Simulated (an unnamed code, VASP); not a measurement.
## One calculation of Si2Mo, two programs

POSCAR

```
Si2Mo
1.0
   -1.6018812136      1.6018812136      3.9212716889
    1.6018812136     -1.6018812136      3.9212716889
    1.6018812136      1.6018812136     -3.9212716889
Si Mo
2 1
Direct
    0.3351230337      0.3351230337      0.0000000000
    0.6648769663      0.6648769663      0.0000000000
    0.0000000000      0.0000000000      0.0000000000
```

Contents of INCAR.step1:

```
SYSTEM = Si2Mo
PREC     = Accurate       ! precision mode
ENCUT    = 450            ! plane-wave cutoff, eV
EDIFF    = 1E-5           ! SCF threshold, eV
ISMEAR   = 0              ! smearing method
SIGMA    = 0.05           ! smearing width, eV
LREAL    = .False.        ! projectors in reciprocal space
LASPH    = .True.         ! aspherical terms in the spheres
NELM     = 120            ! most SCF steps
ALGO     = Normal         ! electronic algorithm
ISIF     = 2              ! what is computed and relaxed
LWAVE    = .True.         ! write WAVECAR
LCHARG   = .False.        ! write CHGCAR
NBANDS   = 18             ! bands
GGA      = PE             ! functional
GGA_COMPAT= .False.      
KPAR     = 8
```

The input INCAR.step2:

```
SYSTEM = Si2Mo
PREC     = Accurate       ! precision mode
ENCUT    = 450            ! plane-wave cutoff, eV
EDIFF    = 1E-6           ! SCF threshold, eV
ISMEAR   = 0              ! smearing method
SIGMA    = 0.05           ! smearing width, eV
LREAL    = .False.        ! projectors in reciprocal space
LASPH    = .True.         ! aspherical terms in the spheres
NELM     = 120            ! most SCF steps
ALGO     = Normal         ! electronic algorithm
ISIF     = 2              ! what is computed and relaxed
LWAVE    = .False.        ! write WAVECAR
LCHARG   = .False.        ! write CHGCAR
GGA      = PE             ! functional
LHFCALC  = .True.         ! exact exchange
AEXX     = 0.3            ! exact-exchange fraction
HFSCREEN = 0.20787        ! screening, 1/A
PRECFOCK = Normal       
NBANDS   = 18             ! bands
ISTART   = 1            
GGA_COMPAT= .False.      
KPAR     = 8
```

Contents of KPOINTS:

```
regular mesh
0
Gamma
  8 8 8
  0 0 0
```

Input for the unnamed code:

```yaml
crystal:
  lattice:
    - [-1.6018812136, 1.6018812136, 3.9212716889]
    - [1.6018812136, -1.6018812136, 3.9212716889]
    - [1.6018812136, 1.6018812136, -3.9212716889]
  atoms:
    - { symbol: Si, position: [0.3351230337, 0.3351230337, 0.0] }
    - { symbol: Si, position: [0.6648769663, 0.6648769663, 0.0] }
    - { symbol: Mo, position: [0.0, 0.0, 0.0] }
basis:
  ecutwfc: 420
  ecutrho_ratio: 4
kpoints:
  mp_grid: { grid: [8, 8, 8] }
hamiltonian:
  xc: { preset: hse06, exx: { coeff: 0.3, omega: 0.20787 } }
scf:
  occupations: { method: gaussian, width: 0.05 }
  n_extra_bands: 10
output:
  forces: true
  stress: true
  eigenvalues: true
  populations: true
  dos: { projected: true, de: 0.02 }
  write_density: true
  write_potential: true
  elf: true
  volumetric_format: npy
```

Alike in both runs: task single point; functional PBE-based screened hybrid with a share of 0.3 of exact exchange and HFSCREEN = 0.20787; k mesh 8 × 8 × 8; occupations gaussian, width 0.05 eV; no spin polarisation.

|  | VASP | unnamed code |
| --- | --- | --- |
| version | VASP 6.6.1 | unnamed code |
| potentials or method | VASP PAW PBE potentials, release 64 (Si, Mo_sv) | scalar-relativistic, plane waves, PAW |
| plane-wave cutoff (eV) | 450 | 420 |
| valence electrons in the cell | 22 | 22 |

|  | VASP | unnamed code | unnamed code less VASP |
| --- | --- | --- | --- |
| gap on the k mesh at the Fermi level (eV) | none | none | - |
| pressure (GPa) | -4.5 | -4.4 | +0.08 |
| traceless stress, the component that is largest in VASP (GPa) | -1.01 | -0.94 | +0.074 |
| rms of the force components (eV/Å) | 0.094 | 0.097 | +0.0033 |

VASP's potentials were made for PBE, not for PBE-based screened hybrid. Atom by atom the forces differ by 0.003 eV/Å (rms over components). A gap of «none» marks a metal or a gap that the smearing closes. The functional is the same, so the differences come from potentials, cutoffs and numerics. The unnamed code's warnings: filled band counts differ across k points, stress exchange threshold loose, stress scf threshold loose.

How long it took:

- unnamed code: 58 s of wall time on 4 threads of an Arm Neoverse N1, started by `dft run input.yaml --threads 4 --pin off --max-ram 8192MiB --backend cpu --events-out ev --progress --plain --runs-dir out`.

Each run was timed once on a host shared with other jobs, which can slow it. A run may also have computed things that aren't shown. The unnamed code was a development build.
